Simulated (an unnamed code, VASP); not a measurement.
One calculation of F, two programs

```
F
1.0
     3.32752   -1.84657    0.00000
     3.32752    1.84657    0.00000
     0.00000    0.00000    6.61829
F
4
Cartesian
  3.3275 -1.5218 0.6212
  3.3275 -0.3247 3.9304
  3.3275 0.3247 2.6879
  3.3275 1.5218 5.9971
```

Alike in both runs: task relaxation of cell and atoms; functional PBEsol; k mesh 8 × 8 × 4; no spin polarisation.

|  | VASP | unnamed code |
| --- | --- | --- |
| version | VASP 6.6.1 | unnamed code |
| potentials or method | VASP PAW PBE potentials, release 64 (F) | scalar-relativistic, plane waves, PAW |
| plane-wave cutoff (eV) | 600 | 420 |
| occupations | methfessel-paxton of order 1, width 0.02 eV | cold, width 0.025 eV |
| valence electrons in the cell | 28 | 28 |

```tsv
	VASP	unnamed code	unnamed code less VASP
gap on the k mesh at the Fermi level, each at its own relaxed structure (eV)	2.83	3.26	+0.426
relaxed volume (Å³/atom)	15.32	20.20	+4.876
relaxed length of the cell vector where the two differ most in proportion (Å)	3.292	3.788	+0.4962
```

VASP's potentials were made for PBE, not for PBEsol.

Noted on VASP's run: the volume moved by over 15 %.

Cost of the runs:

- unnamed code: 5.6 s of wall time on 4 threads of an Intel Xeon Platinum 8559C (Emerald Rapids), started by `dft run input.yaml --threads 4 --pin off --max-ram 9216MiB --backend cpu --events-out ev --progress --plain --runs-dir out`.

Each time is that of a single run on a host shared with other jobs, which can slow it. The unnamed code's time covers its whole relaxation, of 8 steps. The unnamed code was a development build. These times show the scale of the cost.
